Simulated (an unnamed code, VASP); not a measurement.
Two plane-wave programs on Sn

The input INCAR:

```
SYSTEM = Sn
PREC = Accurate ; ENCUT = 400
EDIFF = 1E-6 ; ISMEAR = 0
SIGMA = 0.1 ; LREAL = .False.
LASPH = .True. ; NELM = 120
ALGO = Normal ; ISIF = 2
LWAVE = .False. ; LCHARG = .True.
GGA = PE ; LELF = .True.
LVHAR = .True. ; NBANDS = 21
GGA_COMPAT = .False.
```

The input KPOINTS:

```
regular mesh
0
Gamma
  6 6 6
  0 0 0
```

The input POSCAR:

```
Sn
1.0
   -2.6795961618      4.6411966961      0.0000000000
   -5.3591923236      0.0000000000      0.0000000000
   -2.6795961618      1.5470655654      4.7489407501
Sn
2
Direct
    0.8528525000      0.8528525000      0.4414425000
    0.1471475000      0.1471475000      0.5585575000
```

Input for the unnamed code:

```yaml
crystal:
  lattice:
    - [-2.6795961618, 4.6411966961, 0.0]
    - [-5.3591923236, 0.0, 0.0]
    - [-2.6795961618, 1.5470655654, 4.7489407501]
  atoms:
    - { symbol: Sn, position: [0.8528525, 0.8528525, 0.4414425] }
    - { symbol: Sn, position: [0.1471475, 0.1471475, 0.5585575] }
basis:
  ecutwfc: 420
  fft_grid_basis: typed
kpoints:
  mp_grid: { grid: [6, 6, 6] }
hamiltonian:
  xc: pbe
  pseudopotentials: { kind: paw }
scf:
  occupations: { method: gaussian, width: 0.1 }
output:
  forces: true
  stress: true
  eigenvalues: true
  bader: true
  write_density: true
  volumetric_format: npy
```

Alike in both runs: task single point; functional PBE; k mesh 6 × 6 × 6; occupations gaussian, width 0.1 eV; no spin polarisation.

```csv
,VASP,unnamed code
version,VASP 6.6.1,unnamed code
potentials or method,"VASP PAW PBE potentials, release 64 (Sn_d), cutoff 400 eV","scalar-relativistic, plane waves, PAW"
valence electrons in the cell,28,28
```

```csv
,VASP,unnamed code,unnamed code less VASP
gap on the k mesh at the Fermi level (eV),none,none,-
rms of the force components (eV/Å),0.241,0.240,-0.0006
```

Atom by atom the forces differ by 0.001 eV/Å (rms over components). A gap of «none» marks a metal or a gap that the smearing closes.

Run times:

- unnamed code: 12 s of wall time on 2 threads of an Arm Neoverse N1, started by `dft run input.yaml --threads 2 --pin off --max-ram 4096MiB --backend cpu --events-out ev --progress --plain --runs-dir out`.

Each run was timed once on a shared host, so it is rough. A run may also have computed things that aren't shown. The unnamed code was a development build. These times show the scale of the cost.
